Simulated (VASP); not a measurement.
A run of VASP 6.6.1 is set up as follows.

Contents of INCAR:

```
SYSTEM = Co
PREC = Accurate
ENCUT = 520
EDIFF = 1E-6
ISMEAR = 0
SIGMA = 0.05
LREAL = .False.
LASPH = .True.
NELM = 80
ALGO = Normal
ISIF = 2
LWAVE = .False.
LCHARG = .False.
GGA = PE
ISYM = 0
NBANDS = 16
```

File KPOINTS:

```
Automatic mesh
0
Gamma
  7 12 10
  0 0 0
```

File POSCAR:

```
Co
1.0
   -1.7950000000     -3.5900000000     -1.7950000000
   -1.7950000000      0.0000000000     -1.7950000000
    1.7950000000      0.0000000000     -1.7950000000
Co
2
Direct
    0.0000000000      0.0000000000      0.0000000000
    0.5000000000      0.0000000000      0.5000000000
```

Potentials or basis: VASP PAW PBE potentials, release 64 (Co).

The run is started by

```bash
$ cat potpaw_PBE.64/Co/POTCAR > POTCAR
$ mpirun -np 1 vasp_std > vasp.out
```

**Question.** What does it give for the pressure?

**Answer.** -22.7 GPa.

**Question.** What does it give for the band gap on the k mesh?

**Answer.** Zero (bands 9 and 10 overlap by 1.02 eV).

Caveat: the cell stands under tension; the run has no spin polarisation. Spin polarisation is off, so any magnetic state and its effect on volume and gap are missing.

Timing: the PBE single point behind this (2 atoms in its input) took 2.8 min on one MPI rank of Intel Xeon 8259CL. The host was shared with other jobs, which can slow a run.
